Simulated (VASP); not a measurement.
A run of VASP 6.6.1 is set up as follows.

The input INCAR:

```
  PREC = Accurate
  ENCUT = 400
  EDIFF = 1E-6
  ISMEAR = 0
  SIGMA = 0.02
  LREAL = False
  LASPH = True
  NELM = 120
  ALGO = Normal
  ISIF = 2
  LWAVE = False
  LCHARG = True
  LDIPOL = True
  IDIPOL = 3
  DIPOL = 0.5 0.5 0.500
  GGA = PE
  IVDW = 12
  LELF = True
  LVHAR = True
  LVACPOTAV = True
  NBANDS = 19
  GGA_COMPAT = False
  NELMDL = -8
```

The input KPOINTS:

```
Automatic mesh
0
Gamma
  12 12 1
```

The input POSCAR:

```
ZrSe2
1.0
    3.5670000000      0.0000000000      0.0000000000
   -1.7835000000      3.0891126153      0.0000000000
    0.0000000000      0.0000000000     32.0000000000
Zr Se
1 2
Direct
    0.0000000000      0.0000000000      0.5000000000
    0.3333333333      0.6666666667      0.5476406250
    0.6666666667      0.3333333333      0.4523593750
```

Potentials or basis: VASP PAW PBE potentials, release 64 (Zr_sv, Se).

Run with:

```bash
$ cat potpaw_PBE.64/Zr_sv/POTCAR potpaw_PBE.64/Se/POTCAR > POTCAR
$ mpirun -np 1 vasp_std > vasp.out
```

Estimate the band gap on the k mesh.

0.08 eV (least direct gap 0.97 eV).

Estimate the dispersion energy per atom.

-0.308 eV.

Forces in eV/Å, atoms in the order of the input:
```
Zr   0.000  0.000  0.000
Se   0.000  0.000  1.984
Se   0.000  0.000 -1.984
```

Caveat: semilocal functionals underestimate gaps, and a narrow one can read as zero.

Cost: the PBE+D3(BJ) single point behind this (3 atoms in its input) needed 3.9 min on one MPI rank of Intel Xeon (Emerald Rapids). The host was shared, so the time is rough.
